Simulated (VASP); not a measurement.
# Co (Pm-3m) in VASP: a series of runs

Runs on Co. Level: LDA. Tasks: single point.

All numbers are computed with VASP 6.6.1; they aren't measurements. Logs are shortened: lines on timing, memory, paths and dates and some standing lists are left out, and cuts for length are marked.

## (1) The cell of the first run

Symmetry: Pm-3m, No. 221, cubic system. Conventional cell: a = 2.132 Å, b = 2.132 Å, c = 2.132 Å, α = 90.00°, β = 90.00°, γ = 90.00°. Within 2.8 Å of Co (site symmetry m-3m) lie 6 Co at 2.13 Å.

This isn't the form of Co at room conditions, which is hcp.

## (2) Single point, LDA (9.69 Å³/atom)

Input file INCAR:

```
PREC = Accurate ; ENCUT = 690
EDIFF = 1E-6 ; ISMEAR = -1
SIGMA = 0.1 ; LREAL = F
LASPH = T ; NELM = 120
ALGO = Normal ; ISIF = 2
LWAVE = F ; LCHARG = T
LELF = T ; LVHAR = T
NBANDS = 14 ; GGA_COMPAT = F
```

Input file KPOINTS:

```
regular mesh
0
Gamma
  16 16 16
```

Input file POSCAR:

```
Co
1.0
    2.1319629860      0.0000000000      0.0000000000
    0.0000000000      2.1319629860      0.0000000000
    0.0000000000      0.0000000000      2.1319629860
Co
1
Direct
    0.0000000000      0.0000000000      0.0000000000
```

Potentials or basis: VASP PAW LDA potentials, release 64 (Co_sv).

Run with:

```sh
$ cat potpaw_LDA.64/Co_sv/POTCAR > POTCAR
$ mpirun -np 1 vasp_std > vasp.out
```

OUTCAR:

```text
PREC = Accurate
   ENCUT = 690
   EDIFF = 1E-6
   ISMEAR = -1
   LREAL = F
   LASPH = T
   NELM = 120
   ISIF = 2

 ion  position               nearest neighbor table
   1  0.000  0.000  0.000-

  LATTYP: Found a simple cubic cell.
 ALAT       =     2.1319629860

  Lattice vectors:

 A1 = (   2.1319629860,   0.0000000000,   0.0000000000)
 A2 = (   0.0000000000,   2.1319629860,   0.0000000000)
 A3 = (   0.0000000000,   0.0000000000,   2.1319629860)

Analysis of symmetry for initial positions (statically):
=====================================================================
 Subroutine PRICEL returns:
 Original cell was already a primitive cell.

 Routine SETGRP: Setting up the symmetry group for a
 simple cubic supercell.

 Subroutine GETGRP returns: Found 48 space group operations
 (whereof 48 operations were pure point group operations)
 out of a pool of 48 trial point group operations.

The static configuration has the point symmetry O_h .

Analysis of symmetry for dynamics (positions and initial velocities):
=====================================================================
 Subroutine PRICEL returns:
 Original cell was already a primitive cell.

 Routine SETGRP: Setting up the symmetry group for a
 simple cubic supercell.

 Subroutine GETGRP returns: Found 48 space group operations
 (whereof 48 operations were pure point group operations)
 out of a pool of 48 trial point group operations.

The dynamic configuration has the point symmetry O_h .

 Subroutine INISYM returns: Found 48 space group operations
 (whereof 48 operations are pure point group operations),
 and found     1 'primitive' translations

----------------------------------------------------------------------------------------

                                     Primitive cell

  volume of cell :       9.6903

  direct lattice vectors                    reciprocal lattice vectors
     2.131962986  0.000000000  0.000000000     0.469051295  0.000000000  0.000000000
     0.000000000  2.131962986  0.000000000     0.000000000  0.469051295  0.000000000
     0.000000000  0.000000000  2.131962986     0.000000000  0.000000000  0.469051295

  length of vectors
     2.131962986  2.131962986  2.131962986     0.469051295  0.469051295  0.469051295

  position of ions in fractional coordinates (direct lattice)
     0.000000000  0.000000000  0.000000000

  ion indices of the primitive-cell ions
   primitive index   ion index
                 1           1

----------------------------------------------------------------------------------------

 KPOINTS: regular mesh

Automatic generation of k-mesh.
 Grid dimensions read from file:
 generate k-points for:   16   16   16

 Generating k-lattice:

  Cartesian coordinates                     Fractional coordinates (reciprocal lattice)
     0.029315706  0.000000000  0.000000000     0.062500000  0.000000000  0.000000000
     0.000000000  0.029315706  0.000000000     0.000000000  0.062500000  0.000000000
     0.000000000  0.000000000  0.029315706     0.000000000  0.000000000  0.062500000

  Length of vectors
     0.029315706  0.029315706  0.029315706

  Shift w.r.t. Gamma in fractional coordinates (k-lattice)
     0.000000000  0.000000000  0.000000000

 Subroutine IBZKPT returns following result:
 ===========================================

 Found    165 irreducible k-points:

 Following reciprocal coordinates:
            Coordinates               Weight
  0.000000  0.000000  0.000000      1.000000
  0.062500  0.000000  0.000000      6.000000
  0.125000  0.000000  0.000000      6.000000
  0.187500  0.000000  0.000000      6.000000
  0.250000  0.000000  0.000000      6.000000
  0.312500  0.000000  0.000000      6.000000
[... 16 lines left out ...]
  0.437500  0.125000  0.000000     24.000000
  0.500000  0.125000  0.000000     12.000000
 [... further k-points ...]
   k-points           NKPTS =    165   k-points in BZ     NKDIM =    165   number of bands    NBANDS=     14
   number of dos      NEDOS =    301   number of ions     NIONS =      1
   total plane-waves  NPLWV =   5832
   dimension x,y,z NGX =    18 NGY =   18 NGZ =   18
   dimension x,y,z NGXF=    36 NGYF=   36 NGZF=   36
   ions per type =               1
   NGX,Y,Z   is equivalent  to a cutoff of  14.04, 14.04, 14.04 a.u.
   NGXF,Y,Z  is equivalent  to a cutoff of  28.07, 28.07, 28.07 a.u.
 SYSTEM =  unknown system
   PREC   = accura    normal or accurate (medium, high low for compatibility)
   ISTART =      0    job   : 0-new  1-cont  2-samecut
   ICHARG =      2    charge: 1-file 2-atom 10-const
   ISPIN  =      1    spin polarized calculation?
   LNONCOLLINEAR =      F non collinear calculations
   LSORBIT =      F    spin-orbit coupling
   LASPH  =      T    aspherical Exc in radial PAW
   ENCUT  =  690.0 eV  50.71 Ry    7.12 a.u.   4.57  4.57  4.57*2*pi/ulx,y,z
   NELM   =    120;   NELMIN=  2; NELMDL= -5     # of ELM steps
   EDIFF  = 0.1E-05   stopping-criterion for ELM
   LREAL  =      F    real-space projection
   EDIFFG = 0.1E-04   stopping-criterion for IOM
   NSW    =      0    number of steps for IOM
   IBRION =     -1    ionic relax: 0-MD 1-quasi-New 2-CG
   NFREE  =      0    steps in history (QN), initial steepest desc. (CG)
   ISIF   =      2    stress and relaxation
   ISYM   =      2    0-nonsym 1-usesym 2-fastsym
   POTIM  = 0.5000    time-step for ionic-motion
   TEBEG  =    0.0;   TEEND  =   0.0 temperature during run
   PSTRESS=    0.0 pullay stress
   NELECT =      17.0000    total number of electrons
   NUPDOWN=      -1.0000    fix difference up-down
   EMIN   =  10.00;   EMAX   =-10.00  energy-range for DOS
   EFERMI =   0.00;   METHOD = LEGACY
   ISMEAR =    -1;   SIGMA  =   0.10  broadening in eV -4-tet -1-fermi 0-gaus
   EFERMI_NEDOS =   21; number of points for ismear=-14 and -15
   IALGO  =     38    algorithm
   IMIX   =      4    mixing-type and parameters
     AMIX     =   0.40;   BMIX     =  1.00
     AMIX_MAG =   1.60;   BMIX_MAG =  1.00
  volume/ion in A,a.u.               =       9.69        65.39
  Fermi-wavevector in a.u.,A,eV,Ry     =   1.974444  3.731158 53.041346  3.898429
  Thomas-Fermi vector in A             =   2.996238
   LORBIT       =      0    0 simple, 1 ext, 2 COOP (PROOUT), +10 PAW based schemes
   GGA     = CA    functional components
   LHFCALC =     F    Hartree Fock is set to
   AEXX    =    0.0000 exact exchange contribution
   IVDW    =     0    specifies the selected vdW correction
   LEPSILON=     F    determine dielectric tensor
   LRPA    =     F    only Hartree local field effects (RPA)
 non-spin polarized calculation
  energy-cutoff  :      690.00
  volume of cell :        9.69
 maximum number of plane-waves:       432
   NGX =  9   NGY =  9   NGZ =  9

 number of electron      16.9999975 magnetization

 Free energy of the ion-electron system (eV)
  ---------------------------------------------------
  ext. energy  EPLUGINS =         0.00000000
  ---------------------------------------------------
  free energy    TOTEN  =        -7.08483553 eV

  energy without entropy =       -7.01327048  energy(sigma->0) =       -7.04905301

 E-fermi :  13.6387     XC(G=0): -14.9333

 val. band max:       13.6383126078   @ k =   0.1875   0.0625   0.0625
 cond. band min:      13.6523449867   @ k =   0.5000   0.1875   0.1250
 fundamental gap:      0.0140323789
 Fermi energy:        13.6387038650

 k-point     1 :       0.0000    0.0000    0.0000
  band No.  band energies     occupation
      1     -80.6815      2.00000
      2     -44.0657      2.00000
      3     -44.0657      2.00000
      4     -44.0657      2.00000
      5       4.0678      2.00000
      6       8.8147      2.00000
      7       8.8147      2.00000
      8      14.3145      0.00232
      9      14.3145      0.00232
     10      14.3145      0.00232
     11      36.4001      0.00000
     12      36.4001      0.00000
     13      36.4001      0.00000
     14      41.0783      0.00000

 k-point     2 :       0.0625    0.0000    0.0000
  band No.  band energies     occupation
      1     -80.6766      2.00000
      2     -44.0988      2.00000
      3     -44.0633      2.00000
      4     -44.0633      2.00000
      5       4.2109      2.00000
      6       8.8411      2.00000
      7       8.9035      2.00000
      8      14.2359      0.00509
      9      14.2359      0.00509
     10      14.3207      0.00218
     11      34.7878      0.00000
     12      36.6031      0.00000
     13      36.6031      0.00000
     14      41.0415      0.00000

 k-point     3 :       0.1250    0.0000    0.0000
  band No.  band energies     occupation
      1     -80.6626      2.00000
      2     -44.1910      2.00000
      3     -44.0557      2.00000
      4     -44.0557      2.00000
      5       4.6289      2.00000
      6       8.9171      2.00000
      7       9.1633      2.00000
      8      14.0166      0.04468
      9      14.0166      0.04468
     10      14.3383      0.00183
     11      31.9758      0.00000
     12      37.1968      0.00000
     13      37.1968      0.00000
     14      40.9311      0.00000
[... 324 lines left out ...]
 k-point    23 :       0.4375    0.1250    0.0000
  band No.  band energies     occupation
      1     -80.5382      2.00000
      2     -44.8520      2.00000
      3     -44.1147      2.00000
      4     -43.9862      2.00000
      5       9.0168      2.00000
      6       9.8625      2.00000
      7      10.6093      2.00000
      8      12.5952      1.99994
      9      13.9197      0.11355
     10      14.2155      0.00623
     11      20.5923      0.00000
     12      37.1351      0.00000
     13      41.7914      0.00000
     14      43.1258      0.00000

 k-point    24 :       0.5000    0.1250    0.0000
  band No.  band energies     occupation
      1     -80.5332      2.00000
      2     -44.8826      2.00000
      3     -44.1117      2.00000
      4     -43.9833      2.00000
      5       9.2964      2.00000
      6       9.9869      2.00000
      7      10.4067      2.00000
      8      12.5336      1.99997
      9      14.2230      0.00578
     10      14.2451      0.00464
     11      19.9405      0.00000
     12      37.5416      0.00000
     13      41.6968      0.00000
     14      42.6583      0.00000

 [... further k-points ...]

------------------------ aborting loop because EDIFF is reached ----------------------------------------

  FORCE on cell =-STRESS in cart. coord.  units (eV):
  Direction    XX          YY          ZZ          XY          YZ          ZX
  --------------------------------------------------------------------------------------
  -------------------------------------------------------------------------------------
  Total        2.3205180      2.3205180      2.3205180      0.0000000      0.0000000     -0.0000000
  in kB      383.6688463    383.6688463    383.6688463      0.0000000      0.0000000     -0.0000000
  external PRESSURE =     383.6688463 kB  Pullay stress =       0.0000000 kB

 VOLUME and BASIS-vectors are now :
 -----------------------------------------------------------------------------
  energy-cutoff  :      690.00
  volume of cell :        9.69
      direct lattice vectors                 reciprocal lattice vectors
     2.131962986  0.000000000  0.000000000     0.469051295  0.000000000  0.000000000
     0.000000000  2.131962986  0.000000000     0.000000000  0.469051295  0.000000000
     0.000000000  0.000000000  2.131962986     0.000000000  0.000000000  0.469051295

 POSITION                                       TOTAL-FORCE (eV/Angst)
 -----------------------------------------------------------------------------------
      0.00000      0.00000      0.00000         0.000000      0.000000      0.000000
 -----------------------------------------------------------------------------------
    total drift:                               -0.000000      0.000000     -0.000000

  FREE ENERGIE OF THE ION-ELECTRON SYSTEM (eV)
  ---------------------------------------------------
  free  energy   TOTEN  =        -7.0848355298 eV

  energy  without entropy=       -7.0132704846  energy(sigma->0) =       -7.04905301
```

Wall time 9.8 s (1 thread of AMD EPYC 9R45 (Zen 5), shared host); peak memory 0.11 GiB.

What came out:

| Quantity | Value |
| --- | --- |
| Free energy | -7.0848 eV |
| Pressure | 38.4 GPa |
| Band gap on the k mesh | zero (an odd number of electrons rules out a gap without spin polarisation) |

Caveat: the cell stands under pressure; the run has no spin polarisation. Spin polarisation is off, so any magnetic state and its effect on volume and gap are missing.

## (3) Single point, LDA, collinear spin, antiferromagnetic start

This run uses another cell than the first one: it holds 2 atoms, not 1.

Input file INCAR:

```
SYSTEM = Co
PREC     = Accurate       ! precision mode
ENCUT    = 690            ! plane-wave cutoff, eV
EDIFF    = 1E-6           ! SCF threshold, eV
ISMEAR   = -1             ! smearing method
SIGMA    = 0.05           ! smearing width, eV
LREAL    = .False.        ! projectors in reciprocal space
LASPH    = .True.         ! aspherical terms in the spheres
NELM     = 200            ! most SCF steps
ALGO     = Normal         ! electronic algorithm
ISIF     = 2              ! what is computed and relaxed
LWAVE    = .False.        ! write WAVECAR
LCHARG   = .True.         ! write CHGCAR
ISPIN    = 2              ! spin polarisation
MAGMOM   = 1.7 -1.7       ! initial moments
LORBIT   = 11             ! projections on sites
LMAXMIX  = 4              ! l up to which the mixer works
GGA      = CA             ! functional
LELF     = .True.         ! ELF
LVHAR    = .True.       
NBANDS   = 28             ! bands
GGA_COMPAT= .False.
```

Input file KPOINTS:

```
Automatic mesh
0
Gamma
  12 12 12
  0 0 0
```

Input file POSCAR:

```
Co
1.0
    0.0000000000      2.2227532329      2.2227532329
    2.2227532329      0.0000000000      2.2227532329
    2.2227532329      2.2227532329      0.0000000000
Co
2
Direct
    0.0000000000      0.0000000000      0.0000000000
    0.5000000000      0.5000000000      0.5000000000
```

Potentials or basis: VASP PAW LDA potentials, release 64 (Co_sv).

Run with:

```sh
$ cat potpaw_LDA.64/Co_sv/POTCAR > POTCAR
$ mpirun -np 1 vasp_std > vasp.out
```

Wall time 2.6 min (1 thread of AMD EPYC 7R43 (Zen 3), shared host); peak memory 0.17 GiB.

It converged, with:

| Quantity | Value |
| --- | --- |
| Free energy | -14.3998 eV |
| Pressure | -0.9 GPa |
| Band gap on the k mesh | zero (filled and empty bands overlap) |
| Net moment | 0.00 μB per cell |
| Valence electrons inside the program's atomic spheres | Co 15.21 |

Levels at points of the mesh, in eV from the Fermi level:
Spin up:
```
           k point  band 14  band 15  band 16  band 17  band 18  band 19  band 20  band 21
(0.00, 0.00, 0.00)    -3.67     0.57     0.57     0.57     1.67     1.67    13.59    13.59
(0.50, 0.00, 0.00)    -2.10    -1.00    -1.00    -1.00    -1.00     0.74     0.74    14.61
(0.50, 0.50, 0.00)    -0.94    -0.94    -0.63    -0.63     0.71     1.59     5.37     5.82
```
Spin down:
```csv
k point,band 13,band 14,band 15,band 16,band 17,band 18,band 19,band 20,band 21,band 22
"(0.00, 0.00, 0.00)",-3.67,-3.67,0.57,0.57,0.57,1.67,1.67,13.59,13.59,13.59
"(0.50, 0.00, 0.00)",-2.10,-2.10,-1.00,-1.00,-1.00,-1.00,0.74,0.74,14.61,14.61
"(0.50, 0.50, 0.00)",-1.33,-0.94,-0.94,-0.63,-0.63,0.71,1.59,5.37,5.82,5.82
```

Caveat: the moments typed at the start vanished in this run.

## (4) Single point, LDA (10.13 Å³/atom)

This run uses another cell than the first one, of 10.13 Å³/atom.

Input file INCAR:

```
SYSTEM = Co
PREC = Accurate
ENCUT = 690
EDIFF = 1E-6
ISMEAR = -1
SIGMA = 0.1
LREAL = .FALSE.
LASPH = .TRUE.
NELM = 120
ALGO = Normal
ISIF = 2
LWAVE = .FALSE.
LCHARG = .TRUE.
GGA = CA
LELF = .TRUE.
LVHAR = .TRUE.
NBANDS = 14
GGA_COMPAT = .FALSE.
```

Input file KPOINTS:

```
regular mesh
0
G
  16 16 16
  0 0 0
```

Input file POSCAR:

```
Co
1.0
    2.1637880210      0.0000000000      0.0000000000
    0.0000000000      2.1637880210      0.0000000000
    0.0000000000      0.0000000000      2.1637880210
Co
1
Direct
    0.0000000000      0.0000000000      0.0000000000
```

Run with:

```sh
$ cat potpaw_LDA.64/Co_sv/POTCAR > POTCAR
$ mpirun -np 1 vasp_std > vasp.out
```

Run time: 31 s. Hardware: 1 thread of Intel Xeon Platinum 8375C at 2.90GHz (Ice Lake), shared host; peak memory 0.14 GiB.

It converged, with:

| Property | Result |
| --- | --- |
| Free energy | -7.1702 eV |
| Pressure | 22.2 GPa |
| Band gap on the k mesh | zero (an odd number of electrons rules out a gap without spin polarisation) |

Levels at points of the mesh, in eV from the Fermi level:
```tsv
k point	band 5	band 6	band 7	band 8	band 9	band 10	band 11	band 12
(0.00, 0.00, 0.00)	-9.27	-4.54	-4.54	0.63	0.63	0.63	22.17	22.17
(0.50, 0.00, 0.00)	-4.56	-3.85	-1.56	-1.08	-1.08	0.79	5.94	25.71
(0.50, 0.50, 0.00)	-5.64	-3.19	-0.72	-0.72	1.78	6.12	6.12	13.24
(0.50, 0.50, 0.50)	-4.16	-4.16	-4.16	1.87	1.87	13.84	14.56	14.56
```

Caveat: the cell stands under pressure; the run has no spin polarisation.

[end of part 1 of 2]
